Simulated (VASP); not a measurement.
SiN: single point with PBE

SiN:

```
CELL_PARAMETERS angstrom
5.82165 0.00000 0.00000
0.00000 3.98043 0.00000
0.00000 0.00000 4.00614
ATOMIC_POSITIONS crystal
Si 0.25000 0.33884 0.25000
Si 0.25000 0.66116 0.75000
Si 0.75000 0.66116 0.75000
Si 0.75000 0.33884 0.25000
N 0.00000 0.09550 0.15801
N 0.50000 0.90450 0.65801
N 0.50000 0.09550 0.34199
N 0.00000 0.90450 0.84199
```

The cell was generated, and may not be a known phase.

| Property | Result |
| --- | --- |
| Program | VASP 6.6.1 |
| Task | single point |
| Functional | PBE |
| Potentials or basis | VASP PAW PBE potentials, release 64 (Si, N) |
| Cutoff | 520 eV |
| k mesh | 6 × 8 × 8 |
| Occupations | gaussian, width 0.02 eV |
| Spin | no spin polarisation |
| Dipole correction | no |
| Further INCAR settings | ALGO = Normal; EDIFF = 1e-06; NBANDS = 28 |

- Pressure: -0.2 GPa
- Largest force: 0.044 eV/Å
- Band gap on the k mesh: 0.83 eV (least direct gap 1.40 eV)

Forces on the atoms (eV/Å):
```
Si   0.000 -0.013  0.000
Si   0.000  0.013  0.000
Si   0.000  0.013  0.000
Si   0.000 -0.013  0.000
N    0.000  0.040  0.019
N    0.000 -0.040  0.019
N    0.000  0.040 -0.019
N    0.000 -0.040 -0.019
```

Levels at points of the mesh, in eV from the valence-band top:
```csv
k point,band 14,band 15,band 16,band 17,band 18,band 19,band 20,band 21,band 22,band 23
"(0.00, 0.00, 0.00)",-4.31,-2.77,-2.24,-1.06,-0.59,0.83,2.68,2.76,2.78,3.34
"(0.50, 0.00, 0.00)",-4.62,-2.83,-2.83,-0.44,-0.44,1.60,1.60,3.01,3.01,3.35
"(0.00, 0.50, 0.00)",-3.13,-3.02,-2.79,-2.25,-0.53,1.35,2.61,2.83,3.52,3.85
"(0.50, 0.50, 0.00)",-2.88,-2.34,-2.34,-1.35,-1.35,1.80,1.80,3.11,3.11,3.67
"(0.00, 0.00, 0.50)",-4.36,-2.96,-2.96,-1.10,-1.10,2.33,2.33,4.03,4.03,4.18
"(0.50, 0.00, 0.50)",-4.46,-4.26,-4.26,0.00,0.00,2.98,2.98,4.46,4.46,4.83
"(0.00, 0.50, 0.50)",-3.03,-2.92,-2.92,-0.15,-0.15,1.75,1.75,3.73,3.73,4.99
"(0.50, 0.50, 0.50)",-4.00,-2.61,-2.61,-0.18,-0.18,2.93,2.93,3.71,3.71,4.51
```

It took 2.3 min on 1 thread of AMD EPYC 7R13 Processor (Zen 3), with other jobs on the host, peak memory 0.29 GiB.

A k mesh can miss the band edges.
